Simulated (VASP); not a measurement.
A run of VASP 6.6.1 is set up as follows.

Contents of POSCAR:

```
Al
1.0
    2.7217600000      0.0000000000      0.0000000000
    0.0000000000      2.7217600000      0.0000000000
    0.0000000000      0.0000000000      2.7217600000
Al
1
Direct
    0.0000000000      0.0000000000      0.0000000000
```

File INCAR.step1:

```
PREC = Accurate
ENCUT = 400
EDIFF = 1E-5
ISMEAR = -1
SIGMA = 0.05
LREAL = False
LASPH = True
NELM = 120
ALGO = Normal
ISIF = 2
LWAVE = True
NBANDS = 8
GGA = PE
GGA_COMPAT = False
```

The input INCAR.step2:

```
PREC = Accurate
ENCUT = 400
EDIFF = 1E-6
ISMEAR = -1
SIGMA = 0.05
LREAL = False
LASPH = True
NELM = 120
ALGO = Normal
ISIF = 2
LWAVE = False
LCHARG = True
GGA = PE
LHFCALC = True
HFSCREEN = 0.2079
PRECFOCK = Normal
LELF = True
LVHAR = True
NBANDS = 8
ISTART = 1
GGA_COMPAT = False
```

File KPOINTS:

```
Automatic mesh
0
Gamma
  5 5 5
```

Potentials or basis: VASP PAW PBE potentials, release 64 (Al).

The run is started by

```sh
$ cat potpaw_PBE.64/Al/POTCAR > POTCAR
$ cp INCAR.step1 INCAR
$ mpirun -np 1 vasp_std > vasp.out
$ cp INCAR.step2 INCAR
$ mpirun -np 1 vasp_std > vasp.out
```

Task: What does it give for the band gap on the k mesh?

Result: Zero (an odd number of electrons rules out a gap without spin polarisation).

Task: Predict the pressure.

Result: -0.9 GPa.

Caveat: the k points lie up to 0.46 Å⁻¹ apart, too coarse for converged energies and pressures of a metal; the PAW data sets were made with another functional, which shifts forces and pressure a little.

Cost: the HSE06 single point behind this took 21 s of wall time on one MPI rank of Intel Xeon (Emerald Rapids). The host was shared with other jobs.
